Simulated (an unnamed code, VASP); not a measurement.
**Li2O: VASP beside the unnamed code**

INCAR

```
SYSTEM = Li2O
  PREC = Accurate
  ENCUT = 750
  EDIFF = 1E-6
  ISMEAR = 0
  SIGMA = 0.05
  LREAL = .FALSE.
  LASPH = .TRUE.
  NELM = 120
  ALGO = Normal
  ISIF = 2
  LWAVE = .FALSE.
  LCHARG = .FALSE.
  GGA = PE
  NBANDS = 13
  GGA_COMPAT = .FALSE.
```

The input KPOINTS:

```
Automatic mesh
0
G
  8 8 8
  0 0 0
```

The input POSCAR:

```
Li2O
1.0
    0.0000000000      2.2937142910      2.2937142910
    2.2937142910      0.0000000000      2.2937142910
    2.2937142910      2.2937142910      0.0000000000
Li O
2 1
Direct
    0.2500000000      0.2500000000      0.2500000000
    0.7500000000      0.7500000000      0.7500000000
    0.0000000000      0.0000000000      0.0000000000
```

Input for the unnamed code:

```yaml
crystal:
  lattice:
    - [0.0, 2.293714291, 2.293714291]
    - [2.293714291, 0.0, 2.293714291]
    - [2.293714291, 2.293714291, 0.0]
  atoms:
    - { symbol: Li, position: [0.25, 0.25, 0.25] }
    - { symbol: Li, position: [0.75, 0.75, 0.75] }
    - { symbol: O, position: [0.0, 0.0, 0.0] }
basis:
  ecutwfc: 520.0
kpoints:
  mp_grid: { grid: [8, 8, 8] }
hamiltonian:
  xc: pbe
scf:
  occupations: { method: gaussian, width: 0.05 }
output:
  forces: true
  stress: true
  eigenvalues: true
```

Change from the starting cell: mode 4 frozen in at +0.000 Å, equal normal strain along x, y and z -0.0083.

Alike in both runs: task single point; functional PBE; k mesh 8 × 8 × 8; occupations gaussian, width 0.05 eV; no spin polarisation.

|  | VASP | unnamed code |
| --- | --- | --- |
| version | VASP 6.6.1 | unnamed code |
| potentials or method | VASP PAW PBE potentials, release 64 (Li_sv, O), cutoff 750 eV | scalar-relativistic, plane waves, PAW |
| valence electrons in the cell | 12 | 12 |

|  | VASP | unnamed code | unnamed code less VASP |
| --- | --- | --- | --- |
| gap on the k mesh at the Fermi level (eV) | 5.02 | 5.03 | +0.013 |
| least direct gap on the mesh (eV) | 5.42 | 5.42 | +0.001 |
| pressure (GPa) | 1.8 | 2.1 | +0.29 |

Cost of the runs:

- unnamed code: 0.66 s of wall time on 1 thread of an Arm Neoverse V2, started by `dft run input.yaml --threads 1 --pin off --max-ram 2048MiB --backend cpu --events-out ev --progress --plain --runs-dir out`.

Each run was timed once on a shared host, so it is rough. A run may also have computed things that aren't shown. The unnamed code was a development build.
